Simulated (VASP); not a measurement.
MgNb2O5, 16 atoms in the cell. It takes space group Cmcm (No. 63, orthorhombic). The conventional cell has a = 4.085 Å, b = 9.548 Å, c = 10.281 Å, α = 90.00°, β = 90.00°, γ = 90.00°. Within 2.6 Å of Mg (site symmetry m2m) lie 6 O at 2.00 to 2.17 Å. Nb (site symmetry m) has 6 O at 1.99 to 2.17 Å within 2.6 Å. Within 2.7 Å of O (site symmetry m) lie 2 Nb at 1.99 to 2.02 Å and 1 Mg at 2.00 Å and 2 O at 2.43 to 2.67 Å. Within 2.8 Å of O (site symmetry m) lie 3 Nb at 2.06 to 2.17 Å and 1 Mg at 2.17 Å and 3 O at 2.67 to 2.75 Å. Within 2.8 Å of O (site symmetry m2m) lie 2 Nb at 2.11 Å and 2 Mg at 2.16 Å and 4 O at 2.75 Å. 

- Program: VASP 6.6.1
- Task: single point
- Functional: PBE
- Potentials or basis: VASP PAW PBE potentials, release 64 (Mg, Nb_sv, O)
- Cutoff: 520 eV
- k mesh: 8 × 8 × 4
- Occupations: gaussian, width 0.1 eV
- Spin: no spin polarisation
- Dipole correction: no
- Further INCAR settings: LREAL = Auto; ALGO = Normal; EDIFF = 1e-07; NBANDS = 72

Potentials or basis: VASP PAW PBE potentials, release 64 (Mg, Nb_sv, O).

Launch:

```bash
$ cat potpaw_PBE.64/Mg/POTCAR potpaw_PBE.64/Nb_sv/POTCAR potpaw_PBE.64/O/POTCAR > POTCAR
$ mpirun -np 1 vasp_std > vasp.out
```

Hardware: 1 thread of AMD EPYC 7R13 Processor (Zen 3), on a shared host.

Task: Estimate the wall time of this run.

Result: It took 33 min on 1 thread of AMD EPYC 7R13 Processor (Zen 3), with other jobs on the host, peak memory 0.68 GiB. Counts: scf iterations 18, k points 63.
